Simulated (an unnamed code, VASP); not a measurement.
Pt: VASP beside the unnamed code

INCAR

```
PREC = Accurate ; ENCUT = 520
EDIFF = 1E-6 ; ISMEAR = 0
SIGMA = 0.15 ; LREAL = F
LASPH = T ; NELM = 100
ALGO = Fast ; ISIF = 2
LWAVE = F ; LCHARG = F
GGA = CA ; NBANDS = 28
```

File KPOINTS:

```
regular mesh
0
Gamma
  18 18 6
```

File POSCAR:

```
Pt
1.0
    2.7082945870      0.0000000000      0.0000000000
   -1.3541472935      2.3454519133      0.0000000000
    0.0000000000      0.0000000000      9.3530207388
Pt
4
Direct
    0.6570665293      0.3333333333      0.3750000000
    0.6570665293      0.3333333333      0.8750000000
    0.3429334707      0.6666666667      0.1250000000
    0.3429334707      0.6666666667      0.6250000000
```

Input for the unnamed code:

```yaml
crystal:
  lattice:
    - [2.708294587, 0.0, 0.0]
    - [-1.3541472935, 2.3454519133, 0.0]
    - [0.0, 0.0, 9.3530207388]
  atoms:
    - { symbol: Pt, position: [0.6570665293, 0.3333333333, 0.375] }
    - { symbol: Pt, position: [0.6570665293, 0.3333333333, 0.875] }
    - { symbol: Pt, position: [0.3429334707, 0.6666666667, 0.125] }
    - { symbol: Pt, position: [0.3429334707, 0.6666666667, 0.625] }
basis:
  ecutwfc: 420
kpoints:
  mp_grid: { grid: [18, 18, 6] }
hamiltonian:
  xc: lda
  pseudopotentials: { kind: paw, paw: { folder: soft_1 } }
scf:
  occupations: { method: gaussian, width: 0.15 }
output:
  forces: true
  stress: true
  eigenvalues: true
```

Change from the starting cell: mode 1 frozen in at -0.026 Å and mode 2 at +0.000 Å (largest displacements).

Alike in both runs: task single point; functional LDA; k mesh 18 × 18 × 6; occupations gaussian, width 0.15 eV; no spin polarisation.

```csv
,VASP,unnamed code
version,VASP 6.6.1,unnamed code
potentials or method,"VASP PAW LDA potentials, release 64 (Pt), cutoff 520 eV","scalar-relativistic, plane waves, PAW"
valence electrons in the cell,40,72
```

|  | VASP | unnamed code | unnamed code less VASP |
| --- | --- | --- | --- |
| gap on the k mesh at the Fermi level (eV) | none | none | - |
| pressure (GPa) | 0.9 | 0.1 | -0.81 |
| traceless stress, the component that is largest in VASP (GPa) | -0.52 | -0.22 | +0.296 |
| rms of the force components (eV/Å) | 0.006 | 0.006 | +0.0005 |

LDA's correlation is that of Perdew and Zunger in VASP and of Perdew and Wang (1992) in the unnamed code. Atom by atom the forces differ by 0.001 eV/Å (rms over components). A gap of «none» marks a metal or a gap that the smearing closes. VASP's potentials hold 40 valence electrons a cell and the unnamed code's 72, so a difference there can come from the potentials and not from the codes.

Neither program's run includes spin-orbit coupling.

Cost of the runs:

|  | VASP | unnamed code |
| --- | --- | --- |
| wall time | not given | 18 s |
| run on | 1 core | 4 threads |
| processor | Intel Xeon 6975P-C (Granite Rapids) | Arm Neoverse V1 |
| launch command | `mpirun -np 1 vasp_std > vasp.out` | `dft run input.yaml --threads 4 --pin off --max-ram 8192MiB --backend cpu --events-out ev --progress --plain --runs-dir out` |

Each run was timed once on a shared host, so it is rough. A time includes anything else that the run computed. The unnamed code was a development build.
